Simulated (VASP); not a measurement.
**TaIn2: single point with PBE**

Crystal: TaIn2.

```xyz
6
Lattice="0.0000 4.0348 4.0348 4.0348 0.0000 4.0348 4.0348 4.0348 0.0000" Properties=species:S:1:pos:R:3 pbc="T T T"
Ta    0.0000    0.0000    0.0000
Ta    2.0174    2.0174    2.0174
In    5.0435    5.0435    5.0435
In    5.0435    3.0261    3.0261
In    3.0261    3.0261    5.0435
In    3.0261    5.0435    3.0261
```

* Program: VASP 6.6.1
* Task: single point
* Functional: PBE
* Potentials or basis: VASP PAW PBE potentials, release 64 (Ta_pv, In_d)
* Cutoff: 500 eV
* k mesh: 4 × 4 × 4
* Occupations: gaussian, width 0.1 eV
* Spin: no spin polarisation
* Dipole correction: no
* Further INCAR settings: ALGO = Normal; EDIFF = 1e-06; NBANDS = 46

```
Pressure               : -2.7 GPa
Band gap on the k mesh : zero (bands 37 and 38 overlap by 0.67 eV)
```

Levels at points of the mesh, in eV from the Fermi level:
```tsv
k point	band 35	band 36	band 37	band 38	band 39	band 40
(0.00, 0.00, 0.00)	-3.02	-3.02	-0.98	0.67	0.67	0.67
(0.50, 0.00, 0.00)	-1.58	-1.58	0.47	0.47	0.76	1.34
(0.50, 0.50, 0.00)	-0.98	-0.98	-0.04	-0.04	0.18	0.18
```

It took 59 s on 1 thread of Intel Xeon 8481C, on a shared host, peak memory 0.26 GiB.

Caveat: spin-orbit coupling is left out, which moves the levels of the heavy elements.
